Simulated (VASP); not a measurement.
AlAs:

```
Al As
1.0
     0.00000    2.83892    2.83892
     2.83892    0.00000    2.83892
     2.83892    2.83892    0.00000
Al As
1 1
Direct
  0.00000 0.00000 0.00000
  0.25000 0.25000 0.25000
```

Base run:

| Quantity | Value |
| --- | --- |
| Program | VASP 6.6.1 |
| Functional | PBEsol |
| Potentials or basis | VASP PAW PBE potentials, release 64 (Al, As) |
| Cutoff | 500 eV |
| k mesh | 6 × 6 × 6 |
| Occupations | gaussian, width 0.01 eV |
| Spin | no spin polarisation |

Its results: band gap on the k mesh 1.33 eV (least direct gap 1.91 eV); pressure 0.2 GPa.

**Question.** After a change of settings the same cell gave: band gap on the k mesh 1.80 eV (least direct gap 2.63 eV); pressure 0.0 GPa. Which change was it?
A. functional from PBEsol to PBE; k mesh from 6 × 6 × 6 to 4 × 4 × 4
B. functional from PBEsol to r2SCAN; cutoff from 500 eV to 550 eV
C. functional from PBEsol to PBE-based screened hybrid with 100 % exact exchange; cutoff from 500 eV to 400 eV; k mesh from 6 × 6 × 6 to 4 × 4 × 4
D. functional from PBEsol to HSE06; cutoff from 500 eV to 400 eV; k mesh from 6 × 6 × 6 to 4 × 4 × 4

**Answer.** B.

Caveats: the PAW data sets were made with another functional, which shifts forces and pressure a little.

Cost: 9 timed runs behind this (inputs of 2 atoms) took 5.5 to 88 s of wall time each (median 29 s), on one MPI rank of Intel Xeon Platinum 8259CL (Skylake/Cascade Lake). Of these: PBE single point, 5.5 s; HSE06 single point, 75 s. Launch command: `mpirun -np 1 vasp_std > vasp.out`. The times give a sense of scale, and aren't a controlled comparison. The hosts were shared with other jobs, which can slow a run.
